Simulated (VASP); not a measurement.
HfSi, 2 atoms in the cell. Symmetry: Pm-3m, No. 221, cubic system. The conventional cell has a = 3.271 Å, b = 3.271 Å, c = 3.271 Å, α = 90.00°, β = 90.00°, γ = 90.00°. Within 3.7 Å of Hf (site symmetry m-3m) lie 8 Si at 2.83 Å and 6 Hf at 3.27 Å. Within 3.7 Å of Si (site symmetry m-3m) lie 8 Hf at 2.83 Å and 6 Si at 3.27 Å. 

| Item | Value |
| --- | --- |
| Program | VASP 6.6.1 |
| Task | single point |
| Functional | r2SCAN |
| Dispersion | D4 |
| Potentials or basis | VASP PAW PBE potentials, release 64 (Hf_pv, Si) |
| Cutoff | 550 eV |
| k mesh | 10 × 10 × 10 |
| Occupations | gaussian, width 0.05 eV |
| Spin | no spin polarisation |
| Dipole correction | no |
| Further INCAR settings | ALGO = Normal; EDIFF = 1e-06; NBANDS = 14 |

Potentials or basis: VASP PAW PBE potentials, release 64 (Hf_pv, Si).

Command:

```sh
$ cat potpaw_PBE.64/Hf_pv/POTCAR potpaw_PBE.64/Si/POTCAR > POTCAR
$ cp INCAR.step1 INCAR
$ mpirun -np 1 vasp_std > vasp.out
$ cp INCAR.step2 INCAR
$ mpirun -np 1 vasp_std > vasp.out
```

Hardware: 1 thread of Intel Xeon 8481C, on a shared host.

Task: Estimate the wall time of this run.

Result: Wall time 48 s on 1 thread of Intel Xeon 8481C, with other jobs on the host, peak memory 0.18 GiB. Counts: k points 56.
